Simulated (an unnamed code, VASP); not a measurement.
**Zn4O in VASP and in the unnamed code**

```
Zn O
1.0
     2.97197    0.00000    0.00000
    -1.48598    2.57380    0.00000
     0.00000    0.00000    8.83152
Zn O
4 1
Direct
  0.66667 0.33333 0.84990
  0.33333 0.66667 0.15010
  0.33333 0.66667 0.61668
  0.66667 0.33333 0.38332
  0.00000 0.00000 0.00000
```

Alike in both runs: functional PBE; k mesh 12 × 12 × 4; occupations gaussian, width 0.1 eV; no spin polarisation.

The unnamed code relaxed the structure, and its values are those at the end. VASP's run is a single point on that final structure, the one shown.

|  | VASP | unnamed code |
| --- | --- | --- |
| version | VASP 6.6.1 | unnamed code |
| potentials or method | VASP PAW PBE potentials, release 64 (Zn, O) | scalar-relativistic, plane waves, PAW |
| plane-wave cutoff (eV) | 520 | 420 |
| valence electrons in the cell | 54 | 54 |

```tsv
	VASP	unnamed code	unnamed code less VASP
gap on the k mesh at the Fermi level (eV)	none	none	-
pressure (GPa)	0.4	0.0	-0.44
rms of the force components (eV/Å)	0.013	0.001	-0.0122
```

A gap of «none» marks a metal or a gap that the smearing closes. The functional is the same, so the differences come from potentials, cutoffs and numerics.

Time and hardware:

|  | VASP | unnamed code |
| --- | --- | --- |
| wall time | not given | 26 s |
| run on | 1 core | 1 thread |
| processor | AMD EPYC 7R13 (Zen 3) | Intel Xeon 6975P-C (Granite Rapids) |
| launch command | `mpirun -np 1 vasp_std > vasp.out` | `dft run input.yaml --threads 1 --pin off --max-ram 2560MiB --backend cpu --events-out ev --progress --plain --runs-dir out` |

Each time is that of a single run on a host shared with other jobs, which can slow it. The unnamed code's time covers its whole relaxation, of 5 steps. The unnamed code was a development build.
